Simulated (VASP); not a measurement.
Input of a VASP 6.6.1 run:

File INCAR:

```
SYSTEM = TiCo3
PREC = Accurate
ENCUT = 520
EDIFF = 1E-6
ISMEAR = 0
SIGMA = 0.15
LREAL = .FALSE.
LASPH = .TRUE.
NELM = 150
ALGO = Normal
ISIF = 2
LWAVE = .FALSE.
LCHARG = .FALSE.
ISPIN = 2
MAGMOM = 0.3 0.66 0.66 0.66
LORBIT = 11
NUPDOWN = 2.28
LMAXMIX = 4
GGA = PS
NBANDS = 32
```

KPOINTS

```
Automatic mesh
0
G
  12 12 12
  0 0 0
```

Contents of POSCAR:

```
TiCo3
1.0
    3.6000000000      0.0000000000      0.0000000000
    0.0000000000      3.6000000000      0.0000000000
    0.0000000000      0.0000000000      3.6000000000
Ti Co
1 3
Direct
    0.0000000000      0.0000000000      0.0000000000
    0.0000000000      0.5000000000      0.5000000000
    0.5000000000      0.0000000000      0.5000000000
    0.5000000000      0.5000000000      0.0000000000
```

Potentials or basis: VASP PAW PBE potentials, release 64 (Ti_sv, Co).

Run with:

```sh
$ cat potpaw_PBE.64/Ti_sv/POTCAR potpaw_PBE.64/Co/POTCAR > POTCAR
$ mpirun -np 1 vasp_std > vasp.out
```

Problem. Estimate the pressure.

Solution. -9.8 GPa.

Caveat: the cell stands under tension; the PAW data sets were made with another functional, which shifts forces and pressure a little; the total moment is fixed, so each spin has its own Fermi level and the state may be an excited one.

Time and hardware: the PBEsol single point behind this (4 atoms in its input) needed 4 min (wall time) on one MPI rank of Intel Xeon Platinum 8488C (Sapphire Rapids). The host was shared with other jobs, which can slow a run.
